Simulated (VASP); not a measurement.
SnO2:

```xyz
3
Lattice="0.0000 2.5741 2.5741 2.5741 0.0000 2.5741 2.5741 2.5741 0.0000" Properties=species:S:1:pos:R:3 pbc="T T T"
Sn    0.0000    0.0000    0.0000
O     3.8612    3.8612    3.8612
O     1.2871    1.2871    1.2871
```

| Property | Result |
| --- | --- |
| Program | VASP 6.6.1 |
| Task | relaxation of cell and atoms |
| Functional | revPBE |
| Dispersion | D3(BJ) |
| Potentials or basis | VASP PAW PBE potentials, release 64 (Sn_d, O) |
| Cutoff | 600 eV |
| k mesh | 9 × 9 × 9 |
| Occupations | fermi-dirac, width 0.05 eV |
| Spin | no spin polarisation |

At the start: pressure -3.6 GPa; volume 11.37 Å³/atom.

**Question.** Where does the relaxation end?

**Answer.** Over 3 steps the energy falls by 2.6 meV/atom and the volume is 11.15 Å³/atom (-2.0 %); space group Fm-3m (No. 225, to 0.05 Å).

The path:
| step | energy change (eV) | largest force (eV/Å) | pressure (GPa) | volume (Å³) |
| --- | --- | --- | --- | --- |
| 1 | 0.0000 | 0.0000 | -3.60 | 34.11 |
| 2 | -0.0016 | 0.0000 | 3.47 | 32.87 |
| 3 | -0.0078 | 0.0000 | -0.01 | 33.44 |

Final structure:
```cif
data_structure
_symmetry_space_group_name_H-M 'P 1'
_symmetry_Int_Tables_number 1
_cell_length_a 3.6164
_cell_length_b 3.6164
_cell_length_c 3.6164
_cell_angle_alpha 60.000
_cell_angle_beta 60.000
_cell_angle_gamma 60.000
_cell_volume 33.44
loop_
_atom_site_label
_atom_site_type_symbol
_atom_site_fract_x
_atom_site_fract_y
_atom_site_fract_z
_atom_site_occupancy
Sn1 Sn 0.00000 0.00000 0.00000 1
O1 O 0.75000 0.75000 0.75000 1
O2 O 0.25000 0.25000 0.25000 1
```

Caveat: the PAW data sets were made with another functional, which shifts forces and pressure a little; pairwise dispersion overbinds metals, which lowers pressure and volume.

Timing: the revPBE+D3(BJ) cell relaxation behind this (3 atoms in its input) took 59 s on one MPI rank of Intel Xeon Platinum 8375C (Ice Lake). Command: `mpirun -np 1 vasp_std > vasp.out`. The host was shared with other jobs.
